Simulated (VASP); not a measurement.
# Au (Cmcm) in VASP: notebook, part 3 of 3

VASP 6.6.1.

## (4) Single point, LDA

INCAR reads:

```
SYSTEM = Au
ALGO = Fast ; EDIFF = 1E-6
ENCUT = 520 ; ISIF = 2
ISMEAR = 0 ; LASPH = .True.
LCHARG = .False. ; LREAL = .False.
LWAVE = .False. ; NBANDS = 18
NELM = 100 ; PREC = Accurate
SIGMA = 0.15
```

KPOINTS reads:

```
k-points
0
Gamma
  22 22 12
  0 0 0
```

POSCAR reads:

```
Au
1.0
    1.4510859337     -2.6279687326      0.0000000000
    1.4510859337      2.6279687326      0.0000000000
    0.0000000000      0.0000000000      4.6285911578
Au
2
Direct
    0.6653279700      0.3346720300      0.2500000000
    0.3346720300      0.6653279700      0.7500000000
```

Potentials or basis: VASP PAW LDA potentials, release 64 (Au).

The run is started by

```console
cat potpaw_LDA.64/Au/POTCAR > POTCAR
mpirun -np 1 vasp_std > vasp.out
```

OUTCAR:

```text
SYSTEM = Au
   EDIFF = 1E-6
   ENCUT = 520
   ISIF = 2
   ISMEAR = 0
   LASPH = .True.
   LREAL = .False.
   NELM = 100
   PREC = Accurate

 ion  position               nearest neighbor table
   1  0.665  0.335  0.250-   2 2.87   2 2.87   2 2.87   2 2.87   2 2.89   2 2.89
   2  0.335  0.665  0.750-   1 2.87   1 2.87   1 2.87   1 2.87   1 2.89   1 2.89

  LATTYP: Found a base centered orthorhombic cell.
 ALAT       =     2.9021718674
 B/A-ratio  =     1.8110359087
 C/A-ratio  =     1.5948714857

  Lattice vectors:

 A1 = (   1.4510859337,  -2.6279687326,   0.0000000000)
 A2 = (   1.4510859337,   2.6279687326,   0.0000000000)
 A3 = (   0.0000000000,   0.0000000000,   4.6285911578)

Analysis of symmetry for initial positions (statically):
=====================================================================
 Subroutine PRICEL returns:
 Original cell was already a primitive cell.

 Routine SETGRP: Setting up the symmetry group for a
 base centered orthorhombic supercell.

 Subroutine GETGRP returns: Found  8 space group operations
 (whereof  4 operations were pure point group operations)
 out of a pool of  8 trial point group operations.

The static configuration has the point symmetry C_2h.
 The point group associated with its full space group is D_2h.

Analysis of symmetry for dynamics (positions and initial velocities):
=====================================================================
 Subroutine PRICEL returns:
 Original cell was already a primitive cell.

 Routine SETGRP: Setting up the symmetry group for a
 base centered orthorhombic supercell.

 Subroutine GETGRP returns: Found  8 space group operations
 (whereof  4 operations were pure point group operations)
 out of a pool of  8 trial point group operations.

The dynamic configuration has the point symmetry C_2h.
 The point group associated with its full space group is D_2h.

 Subroutine INISYM returns: Found  8 space group operations
 (whereof  4 operations are pure point group operations),
 and found     1 'primitive' translations

----------------------------------------------------------------------------------------

                                     Primitive cell

  volume of cell :      35.3014

  direct lattice vectors                    reciprocal lattice vectors
     1.451085934 -2.627968733  0.000000000     0.344569531 -0.190261016  0.000000000
     1.451085934  2.627968733  0.000000000     0.344569531  0.190261016  0.000000000
     0.000000000  0.000000000  4.628591158     0.000000000  0.000000000  0.216048462

  length of vectors
     3.001977689  3.001977689  4.628591158     0.393608201  0.393608201  0.216048462

  position of ions in fractional coordinates (direct lattice)
     0.665327970  0.334672030  0.250000000
     0.334672030  0.665327970  0.750000000

  ion indices of the primitive-cell ions
   primitive index   ion index
                 1           1
                 2           2

----------------------------------------------------------------------------------------

 KPOINTS: k-points

Automatic generation of k-mesh.
 Grid dimensions read from file:
 generate k-points for:   22   22   12

 Generating k-lattice:

  Cartesian coordinates                     Fractional coordinates (reciprocal lattice)
     0.015662251 -0.008648228  0.000000000     0.045454545  0.000000000  0.000000000
     0.015662251  0.008648228  0.000000000     0.000000000  0.045454545  0.000000000
     0.000000000  0.000000000  0.018004038     0.000000000  0.000000000  0.083333333

  Length of vectors
     0.017891282  0.017891282  0.018004038

  Shift w.r.t. Gamma in fractional coordinates (k-lattice)
     0.000000000  0.000000000  0.000000000

 Subroutine IBZKPT returns following result:
 ===========================================

 Found    931 irreducible k-points:

 Following reciprocal coordinates:
            Coordinates               Weight
  0.000000  0.000000  0.000000      1.000000
  0.045455 -0.000000  0.000000      4.000000
  0.090909 -0.000000  0.000000      4.000000
  0.136364  0.000000  0.000000      4.000000
  0.181818 -0.000000  0.000000      4.000000
  0.227273 -0.000000  0.000000      4.000000
[... 16 lines left out ...]
  0.500000  0.045455  0.000000      4.000000
 -0.454545  0.045455  0.000000      4.000000
 [... further k-points ...]
   k-points           NKPTS =    931   k-points in BZ     NKDIM =    931   number of bands    NBANDS=     18
   number of dos      NEDOS =    301   number of ions     NIONS =      2
   total plane-waves  NPLWV =  20736
   dimension x,y,z NGX =    24 NGY =   24 NGZ =   36
   dimension x,y,z NGXF=    48 NGYF=   48 NGZF=   72
   ions per type =               2
   NGX,Y,Z   is equivalent  to a cutoff of  13.29, 13.29, 12.93 a.u.
   NGXF,Y,Z  is equivalent  to a cutoff of  26.58, 26.58, 25.86 a.u.
 SYSTEM =  Au
   PREC   = accura    normal or accurate (medium, high low for compatibility)
   ISTART =      0    job   : 0-new  1-cont  2-samecut
   ICHARG =      2    charge: 1-file 2-atom 10-const
   ISPIN  =      1    spin polarized calculation?
   LNONCOLLINEAR =      F non collinear calculations
   LSORBIT =      F    spin-orbit coupling
   LASPH  =      T    aspherical Exc in radial PAW
   ENCUT  =  520.0 eV  38.22 Ry    6.18 a.u.   5.58  5.58  8.61*2*pi/ulx,y,z
   NELM   =    100;   NELMIN=  2; NELMDL= -5     # of ELM steps
   EDIFF  = 0.1E-05   stopping-criterion for ELM
   LREAL  =      F    real-space projection
   EDIFFG = 0.1E-04   stopping-criterion for IOM
   NSW    =      0    number of steps for IOM
   IBRION =     -1    ionic relax: 0-MD 1-quasi-New 2-CG
   NFREE  =      0    steps in history (QN), initial steepest desc. (CG)
   ISIF   =      2    stress and relaxation
   ISYM   =      2    0-nonsym 1-usesym 2-fastsym
   POTIM  = 0.5000    time-step for ionic-motion
   TEBEG  =    0.0;   TEEND  =   0.0 temperature during run
   PSTRESS=    0.0 pullay stress
   NELECT =      22.0000    total number of electrons
   NUPDOWN=      -1.0000    fix difference up-down
   EMIN   =  10.00;   EMAX   =-10.00  energy-range for DOS
   EFERMI =   0.00;   METHOD = LEGACY
   ISMEAR =     0;   SIGMA  =   0.15  broadening in eV -4-tet -1-fermi 0-gaus
   EFERMI_NEDOS =   21; number of points for ismear=-14 and -15
   IALGO  =     68    algorithm
   IMIX   =      4    mixing-type and parameters
     AMIX     =   0.40;   BMIX     =  1.00
     AMIX_MAG =   1.60;   BMIX_MAG =  1.00
  volume/ion in A,a.u.               =      17.65       119.11
  Fermi-wavevector in a.u.,A,eV,Ry     =   1.398358  2.642513 26.604898  1.955405
  Thomas-Fermi vector in A             =   2.521524
   LORBIT       =      0    0 simple, 1 ext, 2 COOP (PROOUT), +10 PAW based schemes
   GGA     = CA    functional components
   LHFCALC =     F    Hartree Fock is set to
   AEXX    =    0.0000 exact exchange contribution
   IVDW    =     0    specifies the selected vdW correction
   LEPSILON=     F    determine dielectric tensor
   LRPA    =     F    only Hartree local field effects (RPA)
 non-spin polarized calculation
 RMM-DIIS sequential band-by-band and
 Gauss-broadening in eV      SIGMA  =   0.15
  energy-cutoff  :      520.00
  volume of cell :       35.30
 maximum number of plane-waves:       978
   NGX = 11   NGY = 11   NGZ = 17

 number of electron      21.9999996 magnetization

 Free energy of the ion-electron system (eV)
  ---------------------------------------------------
  ext. energy  EPLUGINS =         0.00000000
  ---------------------------------------------------
  free energy    TOTEN  =        -8.78418033 eV

  energy without entropy =       -8.77613387  energy(sigma->0) =       -8.78015710

 E-fermi :   8.6394     XC(G=0): -12.7776

 val. band max:        8.6386660275   @ k =  -0.3182   0.0455   0.3333
 cond. band min:       8.6397348971   @ k =   0.2727   0.0455   0.3333
 fundamental gap:      0.0010688697
 Fermi energy:         8.6393823208

 k-point     1 :       0.0000    0.0000    0.0000
  band No.  band energies     occupation
      1      -0.8515      2.00000
      2       1.7606      2.00000
      3       4.0298      2.00000
      4       4.3538      2.00000
      5       4.5337      2.00000
      6       4.5592      2.00000
[... 10 lines left out ...]
     17      25.4815      0.00000
     18      26.1638      0.00000
[... 466 lines left out ...]
      2       2.3091      2.00000
      3       2.6787      2.00000
      4       3.8841      2.00000
      5       4.7241      2.00000
      6       4.7281      2.00000
[... 10 lines left out ...]
     17      21.2983      0.00000
     18      23.2124      0.00000

 [... further k-points ...]

------------------------ aborting loop because EDIFF is reached ----------------------------------------

  FORCE on cell =-STRESS in cart. coord.  units (eV):
  Direction    XX          YY          ZZ          XY          YZ          ZX
  --------------------------------------------------------------------------------------
  -------------------------------------------------------------------------------------
  Total       -2.1694665     -2.4222968     -1.2561624      0.0000000      0.0000000      0.0000000
  in kB      -98.4626209   -109.9374852    -57.0117310      0.0000000      0.0000000      0.0000000
  external PRESSURE =     -88.4706124 kB  Pullay stress =       0.0000000 kB

 VOLUME and BASIS-vectors are now :
 -----------------------------------------------------------------------------
  energy-cutoff  :      520.00
  volume of cell :       35.30
      direct lattice vectors                 reciprocal lattice vectors
     1.451085934 -2.627968733  0.000000000     0.344569531 -0.190261016  0.000000000
     1.451085934  2.627968733  0.000000000     0.344569531  0.190261016  0.000000000
     0.000000000  0.000000000  4.628591158     0.000000000  0.000000000  0.216048462

 POSITION                                       TOTAL-FORCE (eV/Angst)
 -----------------------------------------------------------------------------------
      1.45109     -0.86895      1.15715         0.000000      0.041058     -0.000000
      1.45109      0.86895      3.47144         0.000000     -0.041058      0.000000
 -----------------------------------------------------------------------------------
    total drift:                                0.000000      0.000000     -0.000000

  FREE ENERGIE OF THE ION-ELECTRON SYSTEM (eV)
  ---------------------------------------------------
  free  energy   TOTEN  =        -8.7841803324 eV

  energy  without entropy=       -8.7761338708  energy(sigma->0) =       -8.78015710
```

OSZICAR:

```text
N       E                     dE             d eps       ncg     rms          rms(c)
DAV:   1     0.120421949031E+03    0.12042E+03   -0.11670E+04 33564   0.118E+03
DAV:   2    -0.731543266341E+01   -0.12774E+03   -0.12185E+03 35652   0.259E+02
DAV:   3    -0.942679679126E+01   -0.21114E+01   -0.20986E+01 39204   0.336E+01
DAV:   4    -0.943579819136E+01   -0.90014E-02   -0.90003E-02 37332   0.231E+00
DAV:   5    -0.943587758655E+01   -0.79395E-04   -0.79395E-04 37360   0.231E-01    0.123E+01
RMM:   6    -0.882662438796E+01    0.60925E+00   -0.11088E+00 33522   0.772E+00    0.774E+00
RMM:   7    -0.878999444612E+01    0.36630E-01   -0.10996E-01 34427   0.256E+00    0.352E+00
RMM:   8    -0.878425361962E+01    0.57408E-02   -0.14332E-02 35314   0.960E-01    0.500E-01
RMM:   9    -0.878418812220E+01    0.65497E-04   -0.11615E-03 37107   0.255E-01    0.167E-01
RMM:  10    -0.878419047958E+01   -0.23574E-05   -0.16272E-04 37312   0.869E-02    0.137E-01
RMM:  11    -0.878418018766E+01    0.10292E-04   -0.31285E-05 36815   0.404E-02    0.149E-02
RMM:  12    -0.878418033236E+01   -0.14469E-06   -0.41889E-06 29963   0.137E-02
   1 F= -.87841803E+01 E0= -.87801571E+01  d E =-.804646E-02
```

stdout:

```text
POSCAR found type information on POSCAR Au
 POSCAR found :  1 types and       2 ions
 scaLAPACK will be used
 LDA part: xc-table for (Slater(with rela. corr.)+CA(PZ))
 , standard interpolation
 POSCAR, INCAR and KPOINTS ok, starting setup
 FFT: planning ... GRIDC
 FFT: planning ... GRID_SOFT
 FFT: planning ... GRID
 WAVECAR not read
 entering main loop
```

Run time: 3.3 min. Hardware: 1 thread of AMD EPYC 9R45 (Zen 5), shared host; peak memory 0.51 GiB.

What came out:

* Free energy: -8.7842 eV
* Pressure: -8.8 GPa
* Largest force: 0.041 eV/Å
* Band gap on the k mesh: zero (bands 11 and 12 overlap by 6.43 eV)

Forces on the atoms (eV/Å):
```
Au   0.000  0.041  0.000
Au   0.000 -0.041  0.000
```

Caveat: the stress differs along the axes, from -11 to -6 GPa; spin-orbit coupling is left out, which moves the levels of the heavy elements.

## (5) Overview

| cell | further INCAR settings | gap on the mesh (eV) | pressure (GPa) | largest force (eV/Å) |
| --- | --- | --- | --- | --- |
| a = 3.082, b = 3.082, c = 4.391 Å, angles 90.0, 90.0, 122.2°, 2 atoms | ALGO = Fast; EDIFF = 1e-07; NBANDS = 18 | none | -6.5 | 0.09 |
| a = 2.748, b = 2.748, c = 5.526 Å, angles 90.0, 90.0, 122.2°, 2 atoms | ALGO = Fast; EDIFF = 1e-07; NBANDS = 18 | none | 0.0 | 0.02 |
| a = 3.002, b = 3.002, c = 4.629 Å, angles 90.0, 90.0, 122.2°, 2 atoms | ALGO = Fast; EDIFF = 1e-06; NBANDS = 18 | none | -8.8 | 0.04 |

Alike in all rows: task single point; level LDA; potentials or basis VASP PAW LDA potentials, release 64 (Au); no spin polarisation; k mesh 22 × 22 × 12; cutoff (eV) 520; smearing gaussian 0.15 eV.

Caveats: spin-orbit coupling is left out, which moves the levels of the heavy elements; the stress differs along the axes, from -9 to -1 GPa (at least some runs); the stress differs along the axes, from -11 to 10 GPa (at least some runs); the stress differs along the axes, from -11 to -6 GPa (at least some runs).

Total energies depend on the potentials used, so only differences within one code and one set of settings carry meaning.
